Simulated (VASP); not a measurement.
Input of a VASP 6.6.1 run:

The input INCAR:

```
SYSTEM = LaZr2O2
PREC = Accurate ; ENCUT = 600
EDIFF = 1E-6 ; ISMEAR = 0
SIGMA = 0.1 ; LREAL = .FALSE.
LASPH = .TRUE. ; NELM = 200
ALGO = Normal ; ISIF = 2
LWAVE = .FALSE. ; LCHARG = .TRUE.
GGA = PE ; LELF = .TRUE.
LVHAR = .TRUE. ; NBANDS = 32
GGA_COMPAT = .FALSE. ; LMAXMIX = 6
```

Contents of KPOINTS:

```
Automatic mesh
0
G
  6 6 2
  0 0 0
```

File POSCAR:

```
LaZr2O2
1.0
    3.4002458941      0.0000000000      0.0000000000
   -1.7001229470      2.9446993234      0.0000000000
    0.0000000000      0.0000000000      8.0055124598
La Zr O
1 2 2
Direct
    0.0000000000      0.0000000000      0.0000000000
    0.6666666667      0.3333333333      0.6592037981
    0.3333333333      0.6666666667      0.3407962019
    0.6666666667      0.3333333333      0.1941211925
    0.3333333333      0.6666666667      0.8058788075
```

Potentials or basis: VASP PAW PBE potentials, release 64 (La, Zr_sv, O).

The run is started by

```bash
$ cat potpaw_PBE.64/La/POTCAR potpaw_PBE.64/Zr_sv/POTCAR potpaw_PBE.64/O/POTCAR > POTCAR
$ mpirun -np 1 vasp_std > vasp.out
```

(1) Estimate the band gap on the k mesh.

(2) What does it give for the largest force?

Results:

(1) zero (an odd number of electrons rules out a gap without spin polarisation).

(2) 0.137 eV/Å.

Caveat: the k points lie up to 0.39 Å⁻¹ apart, too coarse for converged energies and pressures of a metal; spin-orbit coupling is left out, which moves the levels of the heavy elements.

Timing: the PBE single point behind this (5 atoms in its input) needed 96 s of wall time on one MPI rank of Intel Xeon 8481C. The host was shared with other jobs.
